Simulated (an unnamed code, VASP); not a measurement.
CaF2 in VASP and in the unnamed code

```xyz
3
Lattice="3.7471 0.0000 0.0000 0.0000 3.7471 0.0000 0.0000 0.0000 2.8384" Properties=species:S:1:pos:R:3 pbc="T T T"
Ca    0.0000    0.0000    1.4192
F     0.0000    1.8735    0.0000
F     1.8735    0.0000    0.0000
```

Change from the starting cell: strain -0.0600 x Voigt [0, 0, 1, 0, 0, 0], atoms carried along.

Alike in both runs: task single point; functional PBE; k mesh 6 × 6 × 8; occupations gaussian, width 0.05 eV; no spin polarisation.

|  | VASP | unnamed code |
| --- | --- | --- |
| version | VASP 6.6.1 | unnamed code |
| potentials or method | VASP PAW PBE potentials, release 64 (Ca_sv, F), cutoff 600 eV | scalar-relativistic, plane waves, PAW |
| valence electrons in the cell | 24 | 24 |

The unnamed code gave:

| Quantity | Value |
| --- | --- |
| gap on the k mesh at the Fermi level (eV) | 5.18 |
| least direct gap on the mesh (eV) | 5.84 |
| pressure (GPa) | 5.7 |
| traceless stress, the component that is largest in VASP (GPa) | 8.64 |

Q: What did VASP give for the same quantities?

A: gap on the k mesh at the Fermi level (eV): 5.17; least direct gap on the mesh (eV): 5.83; pressure (GPa): 6.0; traceless stress, the component that is largest in VASP (GPa): 8.78.

The functional is the same, so the differences come from potentials, cutoffs and numerics.

How long it took:

|  | VASP | unnamed code |
| --- | --- | --- |
| wall time | not given | 4.2 s |
| run on | 1 core | 1 thread |
| processor | AMD EPYC 7R13 | AMD EPYC 7571 |
| launch command | `mpirun -np 1 vasp_std > vasp.out` | `dft run input.yaml --threads 1 --pin off --max-ram 2560MiB --backend cpu --events-out ev --progress --plain --runs-dir out` |

Each run was timed once on a host shared with other jobs, which can slow it. A time includes anything else that the run computed. The unnamed code was a development build.
